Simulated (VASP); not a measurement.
# KBr in VASP: further runs, part 2 of 2

VASP 6.6.1. Earlier steps stand in the parts before.

## Step 4: Single point, LDA

This run uses another cell than the first one, of 32.39 Å³/atom.

INCAR reads:

```
SYSTEM = KBr
PREC     = Accurate       ! precision mode
ENCUT    = 500            ! plane-wave cutoff, eV
EDIFF    = 1E-6           ! SCF threshold, eV
ISMEAR   = 0              ! smearing method
SIGMA    = 0.01           ! smearing width, eV
LREAL    = .False.        ! projectors in reciprocal space
LASPH    = .True.         ! aspherical terms in the spheres
NELM     = 120            ! most SCF steps
ALGO     = Normal         ! electronic algorithm
ISIF     = 2              ! what is computed and relaxed
LWAVE    = .False.        ! write WAVECAR
LCHARG   = .False.        ! write CHGCAR
GGA      = CA             ! functional
NBANDS   = 15             ! bands
GGA_COMPAT= .False.
```

KPOINTS reads:

```
regular mesh
0
Gamma
  6 6 6
  0 0 0
```

POSCAR reads:

```
KBr
1.0
    0.0000000000      3.1875533123      3.1875533123
    3.1875533123      0.0000000000      3.1875533123
    3.1875533123      3.1875533123      0.0000000000
K Br
1 1
Direct
    0.0000000000      0.0000000000      0.0000000000
    0.5000000000      0.5000000000      0.5000000000
```

Potentials or basis: VASP PAW LDA potentials, release 64 (K_sv, Br).

On the command line:

```bash
$ cat potpaw_LDA.64/K_sv/POTCAR potpaw_LDA.64/Br/POTCAR > POTCAR
$ mpirun -np 1 vasp_std > vasp.out
```

OUTCAR:

```text
SYSTEM = KBr
   PREC = Accurate
   ENCUT = 500
   EDIFF = 1E-6
   ISMEAR = 0
   LREAL = .False.
   LASPH = .True.
   NELM = 120
   ISIF = 2
   GGA = CA

 ion  position               nearest neighbor table
   1  0.000  0.000  0.000-   2 3.19   2 3.19   2 3.19   2 3.19   2 3.19   2 3.19
   2  0.500  0.500  0.500-   1 3.19   1 3.19   1 3.19   1 3.19   1 3.19   1 3.19

  LATTYP: Found a face centered cubic cell.
 ALAT       =     6.3751066246

  Lattice vectors:

 A1 = (   0.0000000000,   3.1875533123,   3.1875533123)
 A2 = (   3.1875533123,   0.0000000000,   3.1875533123)
 A3 = (   3.1875533123,   3.1875533123,   0.0000000000)

Analysis of symmetry for initial positions (statically):
=====================================================================
 Subroutine PRICEL returns:
 Original cell was already a primitive cell.

 Routine SETGRP: Setting up the symmetry group for a
 face centered cubic supercell.

 Subroutine GETGRP returns: Found 48 space group operations
 (whereof 48 operations were pure point group operations)
 out of a pool of 48 trial point group operations.

The static configuration has the point symmetry O_h .

Analysis of symmetry for dynamics (positions and initial velocities):
=====================================================================
 Subroutine PRICEL returns:
 Original cell was already a primitive cell.

 Routine SETGRP: Setting up the symmetry group for a
 face centered cubic supercell.

 Subroutine GETGRP returns: Found 48 space group operations
 (whereof 48 operations were pure point group operations)
 out of a pool of 48 trial point group operations.

The dynamic configuration has the point symmetry O_h .

 Subroutine INISYM returns: Found 48 space group operations
 (whereof 48 operations are pure point group operations),
 and found     1 'primitive' translations

----------------------------------------------------------------------------------------

                                     Primitive cell

  volume of cell :      64.7742

  direct lattice vectors                    reciprocal lattice vectors
     0.000000000  3.187553312  3.187553312    -0.156860122  0.156860122  0.156860122
     3.187553312  0.000000000  3.187553312     0.156860122 -0.156860122  0.156860122
     3.187553312  3.187553312  0.000000000     0.156860122  0.156860122 -0.156860122

  length of vectors
     4.507881125  4.507881125  4.507881125     0.271689700  0.271689700  0.271689700

  position of ions in fractional coordinates (direct lattice)
     0.000000000  0.000000000  0.000000000
     0.500000000  0.500000000  0.500000000

  ion indices of the primitive-cell ions
   primitive index   ion index
                 1           1
                 2           2

----------------------------------------------------------------------------------------

 KPOINTS: regular mesh

Automatic generation of k-mesh.
 Grid dimensions read from file:
 generate k-points for:    6    6    6

 Generating k-lattice:

  Cartesian coordinates                     Fractional coordinates (reciprocal lattice)
    -0.026143354  0.026143354  0.026143354     0.166666667  0.000000000  0.000000000
     0.026143354 -0.026143354  0.026143354     0.000000000  0.166666667  0.000000000
     0.026143354  0.026143354 -0.026143354     0.000000000  0.000000000  0.166666667

  Length of vectors
[... 30 lines left out ...]
   total plane-waves  NPLWV =  46656
   dimension x,y,z NGX =    36 NGY =   36 NGZ =   36
   dimension x,y,z NGXF=    72 NGYF=   72 NGZF=   72
   ions per type =               1   1
   NGX,Y,Z   is equivalent  to a cutoff of  13.28, 13.28, 13.28 a.u.
   NGXF,Y,Z  is equivalent  to a cutoff of  26.55, 26.55, 26.55 a.u.
 SYSTEM =  KBr
   PREC   = accura    normal or accurate (medium, high low for compatibility)
   ISTART =      0    job   : 0-new  1-cont  2-samecut
   ICHARG =      2    charge: 1-file 2-atom 10-const
   ISPIN  =      1    spin polarized calculation?
   LNONCOLLINEAR =      F non collinear calculations
   LSORBIT =      F    spin-orbit coupling
   LASPH  =      T    aspherical Exc in radial PAW
   ENCUT  =  500.0 eV  36.75 Ry    6.06 a.u.   8.22  8.22  8.22*2*pi/ulx,y,z
   NELM   =    120;   NELMIN=  2; NELMDL= -5     # of ELM steps
   EDIFF  = 0.1E-05   stopping-criterion for ELM
   LREAL  =      F    real-space projection
   EDIFFG = 0.1E-04   stopping-criterion for IOM
   NSW    =      0    number of steps for IOM
   IBRION =     -1    ionic relax: 0-MD 1-quasi-New 2-CG
   NFREE  =      0    steps in history (QN), initial steepest desc. (CG)
   ISIF   =      2    stress and relaxation
   ISYM   =      2    0-nonsym 1-usesym 2-fastsym
   POTIM  = 0.5000    time-step for ionic-motion
   TEBEG  =    0.0;   TEEND  =   0.0 temperature during run
   PSTRESS=    0.0 pullay stress
   NELECT =      16.0000    total number of electrons
   NUPDOWN=      -1.0000    fix difference up-down
   EMIN   =  10.00;   EMAX   =-10.00  energy-range for DOS
   EFERMI =   0.00;   METHOD = LEGACY
   ISMEAR =     0;   SIGMA  =   0.01  broadening in eV -4-tet -1-fermi 0-gaus
   EFERMI_NEDOS =   21; number of points for ismear=-14 and -15
   IALGO  =     38    algorithm
   IMIX   =      4    mixing-type and parameters
     AMIX     =   0.40;   BMIX     =  1.00
     AMIX_MAG =   1.60;   BMIX_MAG =  1.00
  volume/ion in A,a.u.               =      32.39       218.56
  Fermi-wavevector in a.u.,A,eV,Ry     =   1.027182  1.941092 14.355544  1.055103
  Thomas-Fermi vector in A             =   2.161114
   LORBIT       =      0    0 simple, 1 ext, 2 COOP (PROOUT), +10 PAW based schemes
   GGA     = CA    functional components
   LHFCALC =     F    Hartree Fock is set to
   AEXX    =    0.0000 exact exchange contribution
   IVDW    =     0    specifies the selected vdW correction
   LEPSILON=     F    determine dielectric tensor
   LRPA    =     F    only Hartree local field effects (RPA)
 non-spin polarized calculation
 Gauss-broadening in eV      SIGMA  =   0.01
  energy-cutoff  :      500.00
  volume of cell :       64.77
 maximum number of plane-waves:      1676
 NGX is ok and might be reduce to    36

 number of electron      16.0000000 magnetization

 Free energy of the ion-electron system (eV)
  ---------------------------------------------------
  ext. energy  EPLUGINS =         0.00000000
  ---------------------------------------------------
  free energy    TOTEN  =        -6.83456003 eV

  energy without entropy =       -6.83456003  energy(sigma->0) =       -6.83456003

 E-fermi :  -1.4087     XC(G=0):  -8.3098

 val. band max:       -1.4530035858   @ k =   0.0000   0.0000   0.0000
 cond. band min:       2.8713094642   @ k =   0.0000   0.0000   0.0000
 fundamental gap:      4.3243130500
 Fermi energy:        -1.4087462162

 k-point     1 :       0.0000    0.0000    0.0000
  band No.  band energies     occupation
      1     -28.6664      2.00000
      2     -13.9186      2.00000
      3     -12.3913      2.00000
      4     -12.3913      2.00000
      5     -12.3913      2.00000
      6      -1.4530      2.00000
      7      -1.4530      2.00000
      8      -1.4530      2.00000
      9       2.8713      0.00000
     10       5.8865      0.00000
     11       5.8865      0.00000
     12       5.8865      0.00000
     13       6.8334      0.00000
     14       6.8334      0.00000
[... 257 lines left out ...]
      2     -13.8727      2.00000
      3     -12.5207      2.00000
      4     -12.4742      2.00000
      5     -12.3193      2.00000
      6      -2.2988      2.00000
      7      -2.0586      2.00000
      8      -1.9929      2.00000
      9       4.8138      0.00000
     10       6.5795      0.00000
     11       6.7994      0.00000
     12       7.9398      0.00000
     13       8.6593      0.00000
     14       9.4905      0.00000
     15      10.1332      0.00000

------------------------ aborting loop because EDIFF is reached ----------------------------------------

  FORCE on cell =-STRESS in cart. coord.  units (eV):
  Direction    XX          YY          ZZ          XY          YZ          ZX
  --------------------------------------------------------------------------------------
  -------------------------------------------------------------------------------------
  Total        0.0230710      0.0230710      0.0230710      0.0000000      0.0000000     -0.0000000
  in kB        0.5706563      0.5706563      0.5706563      0.0000000      0.0000000     -0.0000000
  external PRESSURE =       0.5706563 kB  Pullay stress =       0.0000000 kB

 VOLUME and BASIS-vectors are now :
 -----------------------------------------------------------------------------
  energy-cutoff  :      500.00
  volume of cell :       64.77
      direct lattice vectors                 reciprocal lattice vectors
     0.000000000  3.187553312  3.187553312    -0.156860122  0.156860122  0.156860122
     3.187553312  0.000000000  3.187553312     0.156860122 -0.156860122  0.156860122
     3.187553312  3.187553312  0.000000000     0.156860122  0.156860122 -0.156860122

 POSITION                                       TOTAL-FORCE (eV/Angst)
 -----------------------------------------------------------------------------------
      0.00000      0.00000      0.00000         0.000000      0.000000     -0.000000
      3.18755      3.18755      3.18755        -0.000000     -0.000000      0.000000
 -----------------------------------------------------------------------------------
    total drift:                                0.000000      0.000000      0.000000

  FREE ENERGIE OF THE ION-ELECTRON SYSTEM (eV)
  ---------------------------------------------------
  free  energy   TOTEN  =        -6.8345600332 eV

  energy  without entropy=       -6.8345600332  energy(sigma->0) =       -6.83456003
```

Wall time 20 s (1 thread of Intel Xeon 8481C, shared host); peak memory 0.17 GiB.

Results:

* Free energy: -6.8346 eV
* Pressure: 0.1 GPa
* Band gap on the k mesh: 4.32 eV

Levels at points of the mesh, in eV from the valence-band top:
| k point | band 4 | band 5 | band 6 | band 7 | band 8 | band 9 | band 10 | band 11 | band 12 | band 13 |
| --- | --- | --- | --- | --- | --- | --- | --- | --- | --- | --- |
| (0.00, 0.00, 0.00) | -10.94 | -10.94 | 0.00 | 0.00 | 0.00 | 4.32 | 7.34 | 7.34 | 7.34 | 8.29 |
| (0.50, 0.00, 0.00) | -10.95 | -10.64 | -1.48 | -0.45 | -0.45 | 6.46 | 8.30 | 9.79 | 9.79 | 10.16 |
| (0.50, 0.50, 0.00) | -11.00 | -11.00 | -0.96 | -0.33 | -0.33 | 5.41 | 7.25 | 9.35 | 9.73 | 9.84 |

## Step 5: Overview

| cell | gap on the mesh (eV) | pressure (GPa) |
| --- | --- | --- |
| a = 4.485 Å, angles 60.0°, 2 atoms | 4.37 | 0.4 |
| a = 4.519 Å, angles 59.7°, 2 atoms | 4.32 | 0.1 |
| a = 4.508 Å, angles 60.0°, 2 atoms | 4.32 | 0.1 |

Alike in all rows: task single point; level LDA; potentials or basis VASP PAW LDA potentials, release 64 (K_sv, Br); no spin polarisation; k mesh 6 × 6 × 6; cutoff (eV) 500; smearing gaussian 0.01 eV.

Total energies depend on the potentials used, so only differences within one code and one set of settings carry meaning.
